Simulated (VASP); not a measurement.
A run of VASP 6.6.1:

The input INCAR:

```
SYSTEM = AlIn3Sb2N2
  PREC = Accurate
  ENCUT = 600
  EDIFF = 1E-7
  ISMEAR = 0
  SIGMA = 0.15
  LREAL = .False.
  LASPH = .True.
  NELM = 100
  ALGO = Normal
  ISIF = 3
  LWAVE = .False.
  LCHARG = .False.
  GGA = PE
  IBRION = 2
  NSW = 36
  EDIFFG = -0.08
```

Contents of KPOINTS:

```
Automatic mesh
0
Gamma
  3 3 2
  0 0 0
```

POSCAR

```
AlIn3Sb2N2
1.0
    4.7667066200      0.0000000000      0.0000000000
    0.0000000000      4.7667066200      0.0000000000
    0.0000000000      0.0000000000      8.8352375300
Al In Sb N
1 3 2 2
Direct
    0.0000000000      0.0000000000      0.5000000000
    0.5000000000      0.5000000000      0.7246269100
    0.5000000000      0.5000000000      0.2753730900
    0.5000000000      0.5000000000      0.0000000000
    0.0000000000      0.0000000000      0.0000000000
    0.5000000000      0.5000000000      0.5000000000
    0.0000000000      0.5000000000      0.0000000000
    0.5000000000      0.0000000000      0.0000000000
```

Potentials or basis: VASP PAW PBE potentials, release 64 (Al, In_d, Sb, N).

The run is started by

```console
$ cat potpaw_PBE.64/Al/POTCAR potpaw_PBE.64/In_d/POTCAR potpaw_PBE.64/Sb/POTCAR potpaw_PBE.64/N/POTCAR > POTCAR
$ mpirun -np 1 vasp_std > vasp.out
```

Hardware: 1 thread of Intel Xeon 8259CL, with other jobs on the host.

Q: Estimate the wall time of this run.

A: Run time: 29 min on 1 thread of Intel Xeon 8259CL (shared host), peak memory 0.39 GiB. Counts: scf iterations 279, k points 6, ion steps 21.
